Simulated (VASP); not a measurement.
**ZnCd2SeS2: single point with PBE**

The system is ZnCd2SeS2.

```
CELL_PARAMETERS angstrom
4.45417 0.00000 0.00000
0.00000 4.45417 0.00000
0.00000 0.00000 8.06666
ATOMIC_POSITIONS crystal
Zn 0.50000 0.50000 0.50000
Cd 0.50000 0.50000 0.83256
Cd 0.50000 0.50000 0.16744
Se 0.00000 0.00000 0.00000
S 0.00000 0.50000 0.50000
S 0.50000 0.00000 0.50000
```

The cell was generated, and may not be a known phase.

```
Program                : VASP 6.6.1
Task                   : single point
Functional             : PBE
Potentials or basis    : VASP PAW PBE potentials, release 64 (Zn, Cd, Se, S)
Cutoff                 : 500 eV
k mesh                 : 3 × 3 × 2
Occupations            : gaussian, width 0.15 eV
Spin                   : no spin polarisation
Dipole correction      : no
Further INCAR settings : ALGO = Normal; EDIFF = 1e-06; NBANDS = 36
```

```
Pressure               : 0.6 GPa
Largest force          : 0.042 eV/Å
Band gap on the k mesh : zero (filled and empty bands touch)
```

Forces on the atoms (eV/Å):
```
Zn   0.000  0.000  0.000
Cd   0.000  0.000  0.042
Cd   0.000  0.000 -0.042
Se   0.000  0.000  0.000
S    0.000  0.000  0.000
S    0.000  0.000  0.000
```

Stress tensor (GPa, compression positive):
```
0.50 0.00 0.00
0.00 0.50 0.00
0.00 0.00 0.68
```

Levels at points of the mesh, in eV from the Fermi level:
| k point | band 24 | band 25 | band 26 | band 27 | band 28 | band 29 | band 30 | band 31 |
| --- | --- | --- | --- | --- | --- | --- | --- | --- |
| (0.00, 0.00, 0.00) | -0.75 | -0.75 | -0.72 | 0.03 | 0.03 | 0.26 | 2.03 | 3.91 |
| (0.00, 0.00, 0.50) | -0.78 | -0.78 | -0.72 | 0.02 | 0.03 | 0.03 | 2.93 | 3.73 |

Wall time 70 s on 1 thread of Intel(R) Xeon(R) Processor (Emerald Rapids) (shared host), peak memory 0.25 GiB.

Caveat: the k points lie up to 0.47 Å⁻¹ apart; semilocal functionals underestimate gaps, and a narrow one can read as zero.
